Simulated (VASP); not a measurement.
The system is ZnF2.

```
Zn F
1.0
     0.00000    2.49265    2.49265
     2.49265    0.00000    2.49265
     2.49265    2.49265    0.00000
Zn F
1 2
Cartesian
  0.0000 0.0000 0.0000
  1.2463 1.2463 1.2463
  3.7390 3.7390 3.7390
```

Program: VASP 6.6.1. Alike in all runs: task single point; potentials or basis VASP PAW PBE potentials, release 64 (Zn, F); no spin polarisation; cell as given; smearing gaussian 0.01 eV. Hardware: 1 thread of Intel Xeon 8259CL, with other jobs on the host.

Question: Order these runs on this cell by their wall time, lowest first.
A. level PBEsol; k mesh 4 × 4 × 4; cutoff (eV) 600
B. level r2SCAN; k mesh 6 × 6 × 6; cutoff (eV) 660
C. level PBE; k mesh 10 × 10 × 10; cutoff (eV) 600

Answer: A (15 s), C (62 s), B (130 s).

Caveats: some runs use coarse meshes.
